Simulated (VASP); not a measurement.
# Mn (Pm-3m) in VASP: single point with r2SCAN

Aim: the single point of Mn with r2SCAN.

Program: VASP 6.6.1. These are calculated values, not measurements. Logs are shortened: lines on timing, memory, paths and dates and some standing lists are left out, and cuts for length are marked.

## (1) The cell of the first run

The structure is cubic, space group Pm-3m (No. 221). Conventional cell: a = 2.332 Å, b = 2.332 Å, c = 2.332 Å, α = 90.00°, β = 90.00°, γ = 90.00°. Within 3.1 Å of Mn (site symmetry m-3m) lie 6 Mn at 2.33 Å.

This isn't the form of Mn at room conditions, which is a 58-atom cubic cell.

## (2) Single point, r2SCAN, collinear spin, ferromagnetic start

POSCAR

```
Mn
1.0
    2.3324620846      0.0000000000      0.0000000000
    0.0000000000      2.3324620846      0.0000000000
    0.0000000000      0.0000000000      2.3324620846
Mn
1
Direct
    0.0000000000      0.0000000000      0.0000000000
```

INCAR.step1

```
SYSTEM = Mn
PREC = Accurate ; ENCUT = 550
ISMEAR = -1 ; SIGMA = 0.1
LREAL = .FALSE. ; LASPH = .TRUE.
NELM = 200 ; ISPIN = 2
MAGMOM = 1.801 ; LMAXMIX = 4
NBANDS = 16 ; GGA = PE
ALGO = Normal ; EDIFF = 1E-5
LWAVE = .TRUE. ; LCHARG = .FALSE.
GGA_COMPAT = .FALSE.
```

INCAR.step2

```
SYSTEM = Mn
PREC = Accurate ; ENCUT = 550
EDIFF = 1E-6 ; ISMEAR = -1
SIGMA = 0.1 ; LREAL = .FALSE.
LASPH = .TRUE. ; NELM = 200
ALGO = Normal ; ISIF = 2
LWAVE = .FALSE. ; LCHARG = .FALSE.
ISPIN = 2 ; MAGMOM = 1.801
LORBIT = 11 ; LMAXMIX = 4
METAGGA = R2SCAN ; LMIXTAU = .TRUE.
NBANDS = 16 ; ISTART = 1
GGA_COMPAT = .FALSE.
```

KPOINTS

```
Automatic mesh
0
G
  7 7 7
  0 0 0
```

Potentials or basis: VASP PAW PBE potentials, release 64 (Mn_pv).

Run with:

```
> cat potpaw_PBE.64/Mn_pv/POTCAR > POTCAR
> cp INCAR.step1 INCAR
> mpirun -np 1 vasp_std > vasp.out
> cp INCAR.step2 INCAR
> mpirun -np 1 vasp_std > vasp.out
```

OUTCAR:

```text
SYSTEM = Mn
   PREC = Accurate
   ENCUT = 550
   EDIFF = 1E-6
   ISMEAR = -1
   LREAL = .FALSE.
   LASPH = .TRUE.
   NELM = 200
   ISIF = 2
   ISPIN = 2
   LORBIT = 11
   METAGGA = R2SCAN
   ISTART = 1

 ion  position               nearest neighbor table
   1  0.000  0.000  0.000-

  LATTYP: Found a simple cubic cell.
 ALAT       =     2.3324620846

  Lattice vectors:

 A1 = (   2.3324620846,   0.0000000000,   0.0000000000)
 A2 = (   0.0000000000,   2.3324620846,   0.0000000000)
 A3 = (   0.0000000000,   0.0000000000,   2.3324620846)

Analysis of symmetry for initial positions (statically):
=====================================================================
 Subroutine PRICEL returns:
 Original cell was already a primitive cell.

 Routine SETGRP: Setting up the symmetry group for a
 simple cubic supercell.

 Subroutine GETGRP returns: Found 48 space group operations
 (whereof 48 operations were pure point group operations)
 out of a pool of 48 trial point group operations.

The static configuration has the point symmetry O_h .

Analysis of symmetry for dynamics (positions and initial velocities):
=====================================================================
 Subroutine PRICEL returns:
 Original cell was already a primitive cell.

 Routine SETGRP: Setting up the symmetry group for a
 simple cubic supercell.

 Subroutine GETGRP returns: Found 48 space group operations
 (whereof 48 operations were pure point group operations)
 out of a pool of 48 trial point group operations.

The dynamic configuration has the point symmetry O_h .

Analysis of structural, dynamic, and magnetic symmetry:
=====================================================================
 Subroutine PRICEL returns:
 Original cell was already a primitive cell.

 Routine SETGRP: Setting up the symmetry group for a
 simple cubic supercell.

 Subroutine GETGRP returns: Found 48 space group operations
 (whereof 48 operations were pure point group operations)
 out of a pool of 48 trial point group operations.

The overall configuration has the point symmetry O_h .

 Subroutine INISYM returns: Found 48 space group operations
 (whereof 48 operations are pure point group operations),
 and found     1 'primitive' translations

----------------------------------------------------------------------------------------

                                     Primitive cell

  volume of cell :      12.6895

  direct lattice vectors                    reciprocal lattice vectors
     2.332462085  0.000000000  0.000000000     0.428731514  0.000000000  0.000000000
     0.000000000  2.332462085  0.000000000     0.000000000  0.428731514  0.000000000
     0.000000000  0.000000000  2.332462085     0.000000000  0.000000000  0.428731514

  length of vectors
     2.332462085  2.332462085  2.332462085     0.428731514  0.428731514  0.428731514

  position of ions in fractional coordinates (direct lattice)
     0.000000000  0.000000000  0.000000000

  ion indices of the primitive-cell ions
   primitive index   ion index
                 1           1

----------------------------------------------------------------------------------------

 KPOINTS: Automatic mesh

Automatic generation of k-mesh.
 Grid dimensions read from file:
 generate k-points for:    7    7    7

 Generating k-lattice:

  Cartesian coordinates                     Fractional coordinates (reciprocal lattice)
     0.061247359  0.000000000  0.000000000     0.142857143  0.000000000  0.000000000
     0.000000000  0.061247359  0.000000000     0.000000000  0.142857143  0.000000000
     0.000000000  0.000000000  0.061247359     0.000000000  0.000000000  0.142857143

  Length of vectors
     0.061247359  0.061247359  0.061247359

  Shift w.r.t. Gamma in fractional coordinates (k-lattice)
     0.000000000  0.000000000  0.000000000

 Subroutine IBZKPT returns following result:
 ===========================================

 Found     20 irreducible k-points:

 Following reciprocal coordinates:
            Coordinates               Weight
  0.000000  0.000000  0.000000      1.000000
  0.142857  0.000000  0.000000      6.000000
  0.285714  0.000000  0.000000      6.000000
  0.428571  0.000000  0.000000      6.000000
  0.142857  0.142857  0.000000     12.000000
  0.285714  0.142857  0.000000     24.000000
[... 12 lines left out ...]
  0.428571  0.428571  0.285714     24.000000
  0.428571  0.428571  0.428571      8.000000
   k-points           NKPTS =     20   k-points in BZ     NKDIM =     20   number of bands    NBANDS=     16
   number of dos      NEDOS =    301   number of ions     NIONS =      1
   total plane-waves  NPLWV =   5832
   dimension x,y,z NGX =    18 NGY =   18 NGZ =   18
   dimension x,y,z NGXF=    36 NGYF=   36 NGZF=   36
   ions per type =               1
   NGX,Y,Z   is equivalent  to a cutoff of  12.83, 12.83, 12.83 a.u.
   NGXF,Y,Z  is equivalent  to a cutoff of  25.66, 25.66, 25.66 a.u.
 SYSTEM =  Mn
   PREC   = accura    normal or accurate (medium, high low for compatibility)
   ISTART =      1    job   : 0-new  1-cont  2-samecut
   ICHARG =      0    charge: 1-file 2-atom 10-const
   ISPIN  =      2    spin polarized calculation?
   LNONCOLLINEAR =      F non collinear calculations
   LSORBIT =      F    spin-orbit coupling
   LASPH  =      T    aspherical Exc in radial PAW
   ENCUT  =  550.0 eV  40.42 Ry    6.36 a.u.   4.46  4.46  4.46*2*pi/ulx,y,z
   NELM   =    200;   NELMIN=  2; NELMDL=  0     # of ELM steps
   EDIFF  = 0.1E-05   stopping-criterion for ELM
   LREAL  =      F    real-space projection
   EDIFFG = 0.1E-04   stopping-criterion for IOM
   NSW    =      0    number of steps for IOM
   IBRION =     -1    ionic relax: 0-MD 1-quasi-New 2-CG
   NFREE  =      0    steps in history (QN), initial steepest desc. (CG)
   ISIF   =      2    stress and relaxation
   ISYM   =      2    0-nonsym 1-usesym 2-fastsym
   POTIM  = 0.5000    time-step for ionic-motion
   TEBEG  =    0.0;   TEEND  =   0.0 temperature during run
   PSTRESS=    0.0 pullay stress
   NELECT =      13.0000    total number of electrons
   NUPDOWN=      -1.0000    fix difference up-down
   EMIN   =  10.00;   EMAX   =-10.00  energy-range for DOS
   EFERMI =   0.00;   METHOD = LEGACY
   ISMEAR =    -1;   SIGMA  =   0.10  broadening in eV -4-tet -1-fermi 0-gaus
   EFERMI_NEDOS =   21; number of points for ismear=-14 and -15
   IALGO  =     38    algorithm
   IMIX   =      4    mixing-type and parameters
     AMIX     =   0.40;   BMIX     =  1.00
     AMIX_MAG =   1.60;   BMIX_MAG =  1.00
  volume/ion in A,a.u.               =      12.69        85.63
  Fermi-wavevector in a.u.,A,eV,Ry     =   1.650345  3.118699 37.057344  2.723638
  Thomas-Fermi vector in A             =   2.739310
   LORBIT       =     11    0 simple, 1 ext, 2 COOP (PROOUT), +10 PAW based schemes
   METAGGA = R2SCAN    functional components
   LHFCALC =     F    Hartree Fock is set to
   AEXX    =    0.0000 exact exchange contribution
   IVDW    =     0    specifies the selected vdW correction
   LEPSILON=     F    determine dielectric tensor
   LRPA    =     F    only Hartree local field effects (RPA)
 spin polarized calculation
  energy-cutoff  :      550.00
  volume of cell :       12.69
 maximum number of plane-waves:       386
 NGX is ok and might be reduce to    18

 number of electron      12.9999965 magnetization       0.2759951

 number of electron      12.9999965 magnetization      -0.0008864

 Free energy of the ion-electron system (eV)
  ---------------------------------------------------
  ext. energy  EPLUGINS =         0.00000000
  ---------------------------------------------------
  free energy    TOTEN  =       -13.31260210 eV

  energy without entropy =      -13.26251283  energy(sigma->0) =      -13.28755746

 E-fermi :   8.5933     XC(G=0): -14.1068

 val. band max:        8.3981339890   @ k =   0.2857   0.2857   0.2857
 cond. band min:       8.6012937962   @ k =   0.4286   0.0000   0.0000
 fundamental gap:      0.2031598072
 Fermi energy:         8.5933258093

 spin component 1

 k-point     1 :       0.0000    0.0000    0.0000
  band No.  band energies     occupation
      1     -40.9966      1.00000
      2     -40.9966      1.00000
      3     -40.9966      1.00000
      4       0.4006      1.00000
      5       4.8577      1.00000
      6       4.8577      1.00000
[... 8 lines left out ...]
     15      36.5337      0.00000
     16      38.5857      0.00000

 k-point     2 :       0.1429    0.0000    0.0000
  band No.  band energies     occupation
      1     -41.1406      1.00000
      2     -40.9845      1.00000
      3     -40.9845      1.00000
      4       1.0494      1.00000
      5       4.9806      1.00000
      6       5.2644      1.00000
[... 8 lines left out ...]
     15      37.0029      0.00000
     16      41.9038      0.00000
[... 310 lines left out ...]
      4       4.9467      1.00000
      5       6.4556      1.00000
      6       6.5583      1.00000
[... 8 lines left out ...]
     15      33.0952      0.00000
     16      36.8369      0.00000

 k-point    20 :       0.4286    0.4286    0.4286
  band No.  band energies     occupation
      1     -41.5272      1.00000
      2     -41.5221      1.00000
      3     -41.5221      1.00000
      4       5.3852      1.00000
      5       5.6958      1.00000
      6       5.6958      1.00000
[... 8 lines left out ...]
     15      29.7626      0.00000
     16      36.6003      0.00000
 Fermi energy:         8.5933258093

 spin component 2

 k-point     1 :       0.0000    0.0000    0.0000
  band No.  band energies     occupation
      1     -40.9981      1.00000
      2     -40.9981      1.00000
      3     -40.9981      1.00000
      4       0.4008      1.00000
      5       4.8570      1.00000
      6       4.8570      1.00000
[... 8 lines left out ...]
     15      36.5319      0.00000
     16      38.5854      0.00000

 k-point     2 :       0.1429    0.0000    0.0000
  band No.  band energies     occupation
      1     -41.1421      1.00000
      2     -40.9860      1.00000
      3     -40.9860      1.00000
      4       1.0496      1.00000
      5       4.9799      1.00000
      6       5.2637      1.00000
[... 8 lines left out ...]
     15      37.0009      0.00000
     16      41.9036      0.00000
[... 311 lines left out ...]
      5       6.4544      1.00000
      6       6.5571      1.00000
[... 8 lines left out ...]
     15      33.0949      0.00000
     16      36.8348      0.00000

 k-point    20 :       0.4286    0.4286    0.4286
  band No.  band energies     occupation
      1     -41.5286      1.00000
      2     -41.5235      1.00000
      3     -41.5235      1.00000
      4       5.3841      1.00000
      5       5.6947      1.00000
      6       5.6947      1.00000
[... 8 lines left out ...]
     15      29.7622      0.00000
     16      36.5981      0.00000

------------------------ aborting loop because EDIFF is reached ----------------------------------------

  FORCE on cell =-STRESS in cart. coord.  units (eV):
  Direction    XX          YY          ZZ          XY          YZ          ZX
  --------------------------------------------------------------------------------------
  -------------------------------------------------------------------------------------
  Total       -1.3612777     -1.3612777     -1.3612777     -0.0000000     -0.0000000      0.0000000
  in kB     -171.8753292   -171.8753292   -171.8753292     -0.0000000     -0.0000000      0.0000000
  external PRESSURE =    -171.8753292 kB  Pullay stress =       0.0000000 kB

 VOLUME and BASIS-vectors are now :
 -----------------------------------------------------------------------------
  energy-cutoff  :      550.00
  volume of cell :       12.69
      direct lattice vectors                 reciprocal lattice vectors
     2.332462085  0.000000000  0.000000000     0.428731514  0.000000000  0.000000000
     0.000000000  2.332462085  0.000000000     0.000000000  0.428731514  0.000000000
     0.000000000  0.000000000  2.332462085     0.000000000  0.000000000  0.428731514

 POSITION                                       TOTAL-FORCE (eV/Angst)
 -----------------------------------------------------------------------------------
      0.00000      0.00000      0.00000         0.000000      0.000000      0.000000
 -----------------------------------------------------------------------------------
    total drift:                               -0.000000      0.000000      0.000000

  FREE ENERGIE OF THE ION-ELECTRON SYSTEM (eV)
  ---------------------------------------------------
  free  energy   TOTEN  =       -13.3126021014 eV

  energy  without entropy=      -13.2625128284  energy(sigma->0) =      -13.28755746

 total charge

# of ion       s       p       d       tot
------------------------------------------
    1        0.428   6.303   5.183  11.914

 magnetization (x)

# of ion       s       p       d       tot
------------------------------------------
    1        0.000   0.000  -0.001  -0.001
```

Wall time 72 s (1 thread of Intel Xeon 8481C, shared host); peak memory 0.13 GiB.

What came out:

```yaml
Free_energy: -13.3126 eV
Pressure: -17.2 GPa
Net_moment: 0.00 μB per cell
Valence_electrons_inside_the_program's_atomic_spheres: Mn 11.91
```

Caveat: the k points lie up to 0.38 Å⁻¹ apart; the moments typed at the start vanished in this run; the PAW data sets were made with another functional, which shifts forces and pressure a little.
